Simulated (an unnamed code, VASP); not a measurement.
**Two plane-wave programs on AlGa2N3**

```
Al Ga N
1.0
    -1.70134    1.70134    7.21815
     1.70134   -1.70134    7.21815
     1.70134    1.70134   -7.21815
Al Ga N
1 2 3
Direct
  0.00000 0.00000 0.00000
  0.66667 0.66667 0.00000
  0.33333 0.33333 0.00000
  0.16667 0.16667 0.00000
  0.83333 0.83333 0.00000
  0.50000 0.50000 0.00000
```

Alike in both runs: task relaxation of cell and atoms; functional PBE; k mesh 8 × 8 × 8; occupations gaussian, width 0.1 eV; no spin polarisation.

|  | VASP | unnamed code |
| --- | --- | --- |
| version | VASP 6.6.1 | unnamed code |
| potentials or method | VASP PAW PBE potentials, release 64 (Al, Ga_d, N) | scalar-relativistic, plane waves, PAW |
| plane-wave cutoff (eV) | 600 | 420 |
| valence electrons in the cell | 44 | 44 |

```tsv
	VASP	unnamed code	unnamed code less VASP
gap on the k mesh at the Fermi level, each at its own relaxed structure (eV)	1.23	1.26	+0.028
relaxed volume (Å³/atom)	9.33	9.31	-0.022
relaxed length of the cell vector where the two differ most in proportion (Å)	6.662	6.659	-0.0030
```

Noted on VASP's run: the volume moved by over 15 %.

Time and hardware:

|  | VASP | unnamed code |
| --- | --- | --- |
| wall time | not given | 135 s |
| run on | 1 core | 1 thread |
| processor | Intel Xeon 6975P-C (Granite Rapids) | Intel Xeon at 2.5 GHz (Skylake/Cascade Lake) |
| launch command | `mpirun -np 1 vasp_std > vasp.out` | `dft run input.yaml --threads 1 --pin off --max-ram 2560MiB --backend cpu --events-out ev --progress --plain --runs-dir out` |

Each run was timed once on a shared host, so it is rough. The unnamed code's time covers its whole relaxation, of 9 steps. The unnamed code was a development build. These times show the scale of the cost.
